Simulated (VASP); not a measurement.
# PaBr3 (P6_3/mmc) in VASP: single point with PBE

Aim: the single point of PaBr3 with PBE.

Program: VASP 6.6.1. These are calculated values, not measurements. Logs are shortened: lines on timing, memory, paths and dates and some standing lists are left out, and cuts for length are marked.

## (1) The cell of the first run

It takes space group P6_3/mmc (No. 194, hexagonal). The conventional cell has a = 5.410 Å, b = 5.410 Å, c = 9.592 Å, α = 90.00°, β = 90.00°, γ = 120.00°. Pa (site symmetry -6m2) has 11 Br at 3.07 to 3.57 Å within 4.0 Å. Br (site symmetry -6m2) has 3 Pa at 3.12 Å and 6 Br at 3.57 Å within 4.1 Å. Br (site symmetry 3m) has 4 Pa at 3.07 to 3.57 Å and 7 Br at 3.40 to 3.57 Å within 4.0 Å.

## (2) Single point, PBE, collinear spin

File INCAR:

```
SYSTEM = PaBr3
PREC = Accurate
ENCUT = 520
EDIFF = 1E-6
ISMEAR = 0
SIGMA = 0.05
LREAL = .FALSE.
LASPH = .TRUE.
NELM = 150
ALGO = Normal
ISIF = 2
LWAVE = .FALSE.
LCHARG = .TRUE.
ISPIN = 2
MAGMOM = 2 2 0 0 0 0 0 0
LORBIT = 11
LMAXMIX = 6
GGA = PE
LELF = .TRUE.
LVHAR = .TRUE.
NBANDS = 48
```

File KPOINTS:

```
Automatic mesh
0
G
  4 4 2
  0 0 0
```

File POSCAR:

```
PaBr3
1.0
    5.4104095837      0.0000000000      0.0000000000
   -2.7052047918      4.6855521443      0.0000000000
    0.0000000000      0.0000000000      9.5921292378
Pa Br
2 6
Direct
    0.3333333333      0.6666666667      0.2500000000
    0.6666666667      0.3333333333      0.7500000000
    0.0000000000      0.0000000000      0.2500000000
    0.0000000000      0.0000000000      0.7500000000
    0.3333333333      0.6666666667      0.5700000000
    0.6666666667      0.3333333333      0.0700000000
    0.6666666667      0.3333333333      0.4300000000
    0.3333333333      0.6666666667      0.9300000000
```

Potentials or basis: VASP PAW PBE potentials, release 64 (Pa, Br).

Run with:

```console
> cat potpaw_PBE.64/Pa/POTCAR potpaw_PBE.64/Br/POTCAR > POTCAR
> mpirun -np 1 vasp_std > vasp.out
```

OUTCAR:

```text
SYSTEM = PaBr3
   PREC = Accurate
   ENCUT = 520
   EDIFF = 1E-6
   ISMEAR = 0
   LREAL = .FALSE.
   LASPH = .TRUE.
   NELM = 150
   ISIF = 2
   ISPIN = 2
   LORBIT = 11
   GGA = PE

 ion  position               nearest neighbor table
   1  0.333  0.667  0.250-   5 3.07   8 3.07   3 3.12   3 3.12   3 3.12
   2  0.667  0.333  0.750-   6 3.07   7 3.07   4 3.12   4 3.12   4 3.12
   3  0.000  0.000  0.250-   1 3.12   1 3.12   1 3.12
   4  0.000  0.000  0.750-   2 3.12   2 3.12   2 3.12
   5  0.333  0.667  0.570-   1 3.07
   6  0.667  0.333  0.070-   2 3.07
   7  0.667  0.333  0.430-   2 3.07
   8  0.333  0.667  0.930-   1 3.07

  LATTYP: Found a hexagonal cell.
 ALAT       =     5.4104095837
 C/A-ratio  =     1.7729026037

  Lattice vectors:

 A1 = (   5.4104095837,   0.0000000000,   0.0000000000)
 A2 = (  -2.7052047918,   4.6855521443,   0.0000000000)
 A3 = (   0.0000000000,   0.0000000000,   9.5921292378)

Analysis of symmetry for initial positions (statically):
=====================================================================
 Subroutine PRICEL returns:
 Original cell was already a primitive cell.

 Routine SETGRP: Setting up the symmetry group for a
 hexagonal supercell.

 Subroutine GETGRP returns: Found 24 space group operations
 (whereof 12 operations were pure point group operations)
 out of a pool of 24 trial point group operations.

The static configuration has the point symmetry D_3d.
 The point group associated with its full space group is D_6h.

Analysis of symmetry for dynamics (positions and initial velocities):
=====================================================================
 Subroutine PRICEL returns:
 Original cell was already a primitive cell.

 Routine SETGRP: Setting up the symmetry group for a
 hexagonal supercell.

 Subroutine GETGRP returns: Found 24 space group operations
 (whereof 12 operations were pure point group operations)
 out of a pool of 24 trial point group operations.

The dynamic configuration has the point symmetry D_3d.
 The point group associated with its full space group is D_6h.

Analysis of structural, dynamic, and magnetic symmetry:
=====================================================================
 Subroutine PRICEL returns:
 Original cell was already a primitive cell.

 Routine SETGRP: Setting up the symmetry group for a
 hexagonal supercell.

 Subroutine GETGRP returns: Found 24 space group operations
 (whereof 12 operations were pure point group operations)
 out of a pool of 24 trial point group operations.

The overall configuration has the point symmetry D_3d.
 The point group associated with its full space group is D_6h.

 Subroutine INISYM returns: Found 24 space group operations
 (whereof 12 operations are pure point group operations),
 and found     1 'primitive' translations

----------------------------------------------------------------------------------------

                                     Primitive cell

  volume of cell :     243.1677

  direct lattice vectors                    reciprocal lattice vectors
     5.410409584  0.000000000  0.000000000     0.184828890  0.106711010  0.000000000
    -2.705204792  4.685552144  0.000000000     0.000000000  0.213422019  0.000000000
     0.000000000  0.000000000  9.592129238     0.000000000  0.000000000  0.104252140

  length of vectors
     5.410409584  5.410409584  9.592129238     0.213422019  0.213422019  0.104252140

  position of ions in fractional coordinates (direct lattice)
     0.333333333  0.666666667  0.250000000
     0.666666667  0.333333333  0.750000000
     0.000000000  0.000000000  0.250000000
[... 48 lines left out ...]
  0.250000  0.250000  0.000000      6.000000
  0.000000  0.000000  0.500000      1.000000
  0.250000  0.000000  0.500000      6.000000
  0.500000  0.000000  0.500000      3.000000
  0.250000  0.250000  0.500000      6.000000
   k-points           NKPTS =      8   k-points in BZ     NKDIM =      8   number of bands    NBANDS=     48
   number of dos      NEDOS =    301   number of ions     NIONS =      8
   total plane-waves  NPLWV = 115200
   dimension x,y,z NGX =    40 NGY =   40 NGZ =   72
   dimension x,y,z NGXF=    80 NGYF=   80 NGZF=  144
   ions per type =               2   6
   NGX,Y,Z   is equivalent  to a cutoff of  12.29, 12.29, 12.48 a.u.
   NGXF,Y,Z  is equivalent  to a cutoff of  24.58, 24.58, 24.96 a.u.
 SYSTEM =  PaBr3
   PREC   = accura    normal or accurate (medium, high low for compatibility)
   ISTART =      0    job   : 0-new  1-cont  2-samecut
   ICHARG =      2    charge: 1-file 2-atom 10-const
   ISPIN  =      2    spin polarized calculation?
   LNONCOLLINEAR =      F non collinear calculations
   LSORBIT =      F    spin-orbit coupling
   LASPH  =      T    aspherical Exc in radial PAW
   ENCUT  =  520.0 eV  38.22 Ry    6.18 a.u.  10.06 10.06 17.84*2*pi/ulx,y,z
   NELM   =    150;   NELMIN=  2; NELMDL= -5     # of ELM steps
   EDIFF  = 0.1E-05   stopping-criterion for ELM
   LREAL  =      F    real-space projection
   EDIFFG = 0.1E-04   stopping-criterion for IOM
   NSW    =      0    number of steps for IOM
   IBRION =     -1    ionic relax: 0-MD 1-quasi-New 2-CG
   NFREE  =      0    steps in history (QN), initial steepest desc. (CG)
   ISIF   =      2    stress and relaxation
   ISYM   =      2    0-nonsym 1-usesym 2-fastsym
   POTIM  = 0.5000    time-step for ionic-motion
   TEBEG  =    0.0;   TEEND  =   0.0 temperature during run
   PSTRESS=    0.0 pullay stress
   NELECT =      68.0000    total number of electrons
   NUPDOWN=      -1.0000    fix difference up-down
   EMIN   =  10.00;   EMAX   =-10.00  energy-range for DOS
   EFERMI =   0.00;   METHOD = LEGACY
   ISMEAR =     0;   SIGMA  =   0.05  broadening in eV -4-tet -1-fermi 0-gaus
   EFERMI_NEDOS =   21; number of points for ismear=-14 and -15
   IALGO  =     38    algorithm
   IMIX   =      4    mixing-type and parameters
     AMIX     =   0.40;   BMIX     =  1.00
     AMIX_MAG =   1.60;   BMIX_MAG =  1.00
  volume/ion in A,a.u.               =      30.40       205.12
  Fermi-wavevector in a.u.,A,eV,Ry     =   1.070555  2.023056 15.593486  1.146089
  Thomas-Fermi vector in A             =   2.206269
   LORBIT       =     11    0 simple, 1 ext, 2 COOP (PROOUT), +10 PAW based schemes
   GGA     = PE    functional components
   LHFCALC =     F    Hartree Fock is set to
   AEXX    =    0.0000 exact exchange contribution
   IVDW    =     0    specifies the selected vdW correction
   LEPSILON=     F    determine dielectric tensor
   LRPA    =     F    only Hartree local field effects (RPA)
 spin polarized calculation
 Gauss-broadening in eV      SIGMA  =   0.05
  energy-cutoff  :      520.00
  volume of cell :      243.17
 maximum number of plane-waves:      6582
   NGX = 21   NGY = 21   NGZ = 35

 number of electron      67.9999994 magnetization       4.0000000

 Free energy of the ion-electron system (eV)
  ---------------------------------------------------
  ext. energy  EPLUGINS =         0.00000000
  ---------------------------------------------------
  free energy    TOTEN  =       -36.89672150 eV

  energy without entropy =      -36.85726028  energy(sigma->0) =      -36.87699089

 E-fermi :   5.6248     XC(G=0):  -9.0806

 val. band max:        5.6215042188   @ k =   0.5000   0.0000   0.5000
 cond. band min:       5.6334459806   @ k =   0.2500   0.2500   0.0000
 fundamental gap:      0.0119417619
 Fermi energy:         5.6248049957

 spin component 1

 k-point     1 :       0.0000    0.0000    0.0000
  band No.  band energies     occupation
      1     -37.4492      1.00000
      2     -37.4489      1.00000
      3     -14.3497      1.00000
      4     -14.2097      1.00000
      5     -14.0965      1.00000
      6     -14.0965      1.00000
[... 381 lines left out ...]
     45       6.2555      0.00000
     46       6.2555      0.00000
 Fermi energy:         5.6248049957

 spin component 2

 k-point     1 :       0.0000    0.0000    0.0000
  band No.  band energies     occupation
      1     -36.3752      1.00000
      2     -36.3749      1.00000
      3     -13.6891      1.00000
      4     -13.4982      1.00000
      5     -13.2828      1.00000
      6     -13.2828      1.00000
[... 381 lines left out ...]
     45       7.1534      0.00000
     46       7.1534      0.00000
 [bands above 46 left out]

------------------------ aborting loop because EDIFF is reached ----------------------------------------

  FORCE on cell =-STRESS in cart. coord.  units (eV):
  Direction    XX          YY          ZZ          XY          YZ          ZX
  --------------------------------------------------------------------------------------
  -------------------------------------------------------------------------------------
  Total       -2.2036797     -2.2036797     -4.1763075     -0.0000000      0.0000000      0.0000000
  in kB      -14.5195483    -14.5195483    -27.5167480     -0.0000000      0.0000000      0.0000000
  external PRESSURE =     -18.8519482 kB  Pullay stress =       0.0000000 kB

 VOLUME and BASIS-vectors are now :
 -----------------------------------------------------------------------------
  energy-cutoff  :      520.00
  volume of cell :      243.17
      direct lattice vectors                 reciprocal lattice vectors
     5.410409584  0.000000000  0.000000000     0.184828890  0.106711010  0.000000000
    -2.705204792  4.685552144  0.000000000     0.000000000  0.213422019  0.000000000
     0.000000000  0.000000000  9.592129238     0.000000000  0.000000000  0.104252140

 POSITION                                       TOTAL-FORCE (eV/Angst)
 -----------------------------------------------------------------------------------
     -0.00000      3.12370      2.39803        -0.000000     -0.000000      0.000000
      2.70520      1.56185      7.19410        -0.000000      0.000000      0.000000
      0.00000      0.00000      2.39803         0.000000      0.000000      0.000000
      0.00000      0.00000      7.19410        -0.000000     -0.000000      0.000000
     -0.00000      3.12370      5.46751         0.000000     -0.000000      0.298899
      2.70520      1.56185      0.67145        -0.000000      0.000000      0.298899
      2.70520      1.56185      4.12462        -0.000000      0.000000     -0.298899
     -0.00000      3.12370      8.92068         0.000000     -0.000000     -0.298899
 -----------------------------------------------------------------------------------
    total drift:                               -0.000000     -0.000000     -0.000000

  FREE ENERGIE OF THE ION-ELECTRON SYSTEM (eV)
  ---------------------------------------------------
  free  energy   TOTEN  =       -36.8967215002 eV

  energy  without entropy=      -36.8572602778  energy(sigma->0) =      -36.87699089

 total charge

# of ion       s       p       d       f       tot
--------------------------------------------------
    1        2.072   5.768   0.457   1.978  10.275
    2        2.072   5.768   0.457   1.978  10.275
    3        1.609   3.264   0.017   0.000   4.890
    4        1.609   3.264   0.017   0.000   4.890
    5        1.613   3.254   0.014   0.000   4.880
    6        1.613   3.254   0.014   0.000   4.880
    7        1.613   3.254   0.014   0.000   4.880
    8        1.613   3.254   0.014   0.000   4.880
--------------------------------------------------
tot         13.814  31.079   1.003   3.955  49.851

 magnetization (x)

# of ion       s       p       d       f       tot
--------------------------------------------------
    1        0.021   0.025   0.055   1.814   1.915
    2        0.021   0.025   0.055   1.814   1.915
    3       -0.001  -0.028   0.006   0.000  -0.024
    4       -0.001  -0.028   0.006   0.000  -0.024
    5       -0.001  -0.025   0.003   0.000  -0.023
    6       -0.001  -0.025   0.003   0.000  -0.023
    7       -0.001  -0.025   0.003   0.000  -0.023
    8       -0.001  -0.025   0.003   0.000  -0.023
--------------------------------------------------
tot          0.035  -0.106   0.133   3.628   3.690
```

It took 5.1 min on 1 thread of Intel Xeon Platinum 8259CL at 2.50GHz (Skylake/Cascade Lake), shared host; peak memory 0.49 GiB.

What came out:

```
Free energy                                           : -36.8967 eV
Pressure                                              : -1.9 GPa
Largest force                                         : 0.299 eV/Å
Band gap on the k mesh                                : zero (filled and empty bands overlap)
Net moment                                            : 4.00 μB per cell
Site moments                                          : Pa +1.92; Br -0.02 μB
Valence electrons inside the program's atomic spheres : Pa 10.28; Br 4.89, 4.88 (each value once)
```

Forces in eV/Å, atoms in the order of the input:
```
Pa   0.000  0.000  0.000
Pa   0.000  0.000  0.000
Br   0.000  0.000  0.000
Br   0.000  0.000  0.000
Br   0.000  0.000  0.299
Br   0.000  0.000  0.299
Br   0.000  0.000 -0.299
Br   0.000  0.000 -0.299
```

Caveat: spin-orbit coupling is left out, which moves the levels of the heavy elements.
